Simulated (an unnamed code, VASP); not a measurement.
# Two plane-wave programs on Ir4Pt

```
CELL_PARAMETERS angstrom
2.75648 0.00000 0.00000
-1.37824 2.38718 0.00000
0.00000 0.00000 11.20404
ATOMIC_POSITIONS crystal
Ir 0.33333 0.66667 0.79576
Ir 0.33333 0.66667 0.39980
Ir 0.66667 0.33333 0.20424
Ir 0.66667 0.33333 0.60020
Pt 0.00000 0.00000 0.00000
```

Change from the starting cell: species swapped into the Co4H type (P-3m1, No. 164).

Alike in both runs: functional PBE; k mesh 12 × 12 × 4; occupations gaussian, width 0.1 eV; no spin polarisation.

The unnamed code relaxed the structure, and its values are those at the end. VASP's run is a single point on that final structure, the one shown.

|  | VASP | unnamed code |
| --- | --- | --- |
| version | VASP 6.6.1 | unnamed code |
| potentials or method | VASP PAW PBE potentials, release 64 (Ir, Pt) | scalar-relativistic, plane waves, PAW |
| plane-wave cutoff (eV) | 520 | 420 |
| valence electrons in the cell | 46 | 86 |

|  | VASP | unnamed code | unnamed code less VASP |
| --- | --- | --- | --- |
| gap on the k mesh at the Fermi level (eV) | none | none | - |
| pressure (GPa) | 0.2 | 0.0 | -0.24 |
| rms of the force components (eV/Å) | 0.013 | 0.000 | -0.0133 |

A gap of «none» marks a metal or a gap that the smearing closes. VASP's potentials hold 46 valence electrons a cell and the unnamed code's 86, so a difference there can come from the potentials and not from the codes.

Spin-orbit coupling is off throughout.

Time and hardware:

- unnamed code: 52 s of wall time on 1 thread of an Intel Xeon Platinum 8488C (Sapphire Rapids), started by `dft run input.yaml --threads 1 --pin off --max-ram 2560MiB --backend cpu --events-out ev --progress --plain --runs-dir out`.

Each time is that of a single run on a shared host, so it is rough. The unnamed code's time covers its whole relaxation, of 6 steps. The unnamed code was a development build.
